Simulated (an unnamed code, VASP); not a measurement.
**Ta2N in VASP and in the unnamed code**

Contents of INCAR:

```
PREC     = Accurate       # precision mode
ENCUT    = 520            # plane-wave cutoff, eV
EDIFF    = 1E-7           # SCF threshold, eV
ISMEAR   = 0              # smearing method
SIGMA    = 0.15           # smearing width, eV
LREAL    = False          # projectors in reciprocal space
LASPH    = True           # aspherical terms in the spheres
NELM     = 60             # most SCF steps
ALGO     = Fast           # electronic algorithm
ISIF     = 2              # what is computed and relaxed
LWAVE    = False          # write WAVECAR
LCHARG   = False          # write CHGCAR
GGA      = PS             # functional
NBANDS   = 20             # bands
```

Contents of KPOINTS:

```
regular mesh
0
Gamma
  15 15 8
```

POSCAR

```
Ta2N
1.0
    3.0782595490     -0.0538695421      0.0000000000
   -1.5857821664      2.6927857399      0.0000000000
    0.0000000000      0.0000000000      5.1616082426
Ta N
2 1
Direct
    0.6666666667      0.3333333333      0.7463700642
    0.3333333333      0.6666666667      0.2536299358
    0.0000000000      0.0000000000      0.0000000000
```

Input for the unnamed code:

```yaml
crystal:
  lattice:
    - [3.078259549, -0.0538695421, 0.0]
    - [-1.5857821664, 2.6927857399, 0.0]
    - [0.0, 0.0, 5.1616082426]
  atoms:
    - { symbol: Ta, position: [0.6666666667, 0.3333333333, 0.7463700642] }
    - { symbol: Ta, position: [0.3333333333, 0.6666666667, 0.2536299358] }
    - { symbol: "N", position: [0.0, 0.0, 0.0] }
basis:
  ecutwfc: 520.0
kpoints:
  mp_grid: { grid: [15, 15, 8] }
hamiltonian:
  xc: pbesol
  pseudopotentials: { kind: paw, paw: { folder: soft_1 } }
scf:
  occupations: { method: gaussian, width: 0.15 }
output:
  forces: true
  stress: true
  eigenvalues: true
```

Change from the starting cell: engineering shear strain xy -0.0350, normal strain along z +0.0700.

Alike in both runs: task single point; functional PBEsol; k mesh 15 × 15 × 8; occupations gaussian, width 0.15 eV; no spin polarisation.

|  | VASP | unnamed code |
| --- | --- | --- |
| version | VASP 6.6.1 | unnamed code |
| potentials or method | VASP PAW PBE potentials, release 64 (Ta_pv, N) | scalar-relativistic, plane waves, PAW |
| plane-wave cutoff (eV) | 520 | 520 |
| valence electrons in the cell | 27 | 31 |

VASP gave:

- gap on the k mesh at the Fermi level (eV): none
- pressure (GPa): -16.6
- traceless stress, the component that is largest in VASP (GPa): -7.65
- rms of the force components (eV/Å): 0.048

What did the unnamed code give for the same quantities?

gap on the k mesh at the Fermi level (eV): none; pressure (GPa): -17.0; traceless stress, the component that is largest in VASP (GPa): -7.61; rms of the force components (eV/Å): 0.031.

VASP's potentials were made for PBE, not for PBEsol, and the unnamed code warns of the same on its side. Atom by atom the forces differ by 0.021 eV/Å (rms over components). A gap of «none» marks a metal or a gap that the smearing closes. The functional is the same, so the differences come from potentials, cutoffs and numerics. VASP's potentials hold 27 valence electrons a cell and the unnamed code's 31, so a difference there can come from the potentials and not from the codes.

Spin-orbit coupling is off throughout.

Run times:

- unnamed code: 13 s of wall time on 2 threads of an Intel Xeon 6975P-C (Granite Rapids), started by `dft run input.yaml --threads 2 --pin off --max-ram 4096MiB --backend cpu --events-out ev --progress --plain --runs-dir out`.

Each time is that of a single run on a shared host, so it is rough. A run may also have computed things that aren't shown. The unnamed code was a development build. These times show the scale of the cost.
